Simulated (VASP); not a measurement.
**Cs2BeSe2: single point with PBE**

Crystal: Cs2BeSe2.

```
CELL_PARAMETERS angstrom
5.80020 0.00000 0.00000
-2.90010 5.02312 0.00000
0.00000 0.00000 6.64912
ATOMIC_POSITIONS crystal
Cs 0.33333 0.66667 0.00000
Cs 0.66667 0.33333 0.00000
Be 0.00000 0.00000 0.50000
Se 0.33333 0.66667 0.50000
Se 0.66667 0.33333 0.50000
```

The cell was generated, and may not be a known phase.

```
Program             : VASP 6.6.1
Task                : single point
Functional          : PBE
Potentials or basis : VASP PAW PBE potentials, release 64 (Cs_sv, Be, Se)
Cutoff              : 520 eV
k mesh              : 3 × 3 × 4
Occupations         : gaussian, width 0.1 eV
Spin                : no spin polarisation
```

| Quantity | Value |
| --- | --- |
| Pressure | 0.2 GPa |
| Band gap on the k mesh | zero (bands 16 and 17 overlap by 1.13 eV) |

Stress tensor (GPa, compression positive):
```
0.02 0.00 0.00
0.00 0.02 0.00
0.00 0.00 0.45
```

Levels at points of the mesh, in eV from the Fermi level:
```csv
k point,band 12,band 13,band 14,band 15,band 16,band 17,band 18,band 19,band 20,band 21
"(0.00, 0.00, 0.00)",-2.50,-1.81,-1.77,-1.06,-1.06,-0.38,0.97,1.87,2.38,2.38
"(0.00, 0.00, 0.50)",-2.63,-2.63,-1.50,-1.31,-1.14,-1.14,-0.07,3.08,3.08,3.30
```

Run time: 52 s on 1 thread of Intel(R) Xeon(R) Platinum 8259CL CPU @ 2.50GHz (Skylake/Cascade Lake), with other jobs on the host, peak memory 0.34 GiB.

Caveat: the k points lie up to 0.42 Å⁻¹ apart, too coarse for converged energies and pressures of a metal; spin-orbit coupling is left out, which moves the levels of the heavy elements.
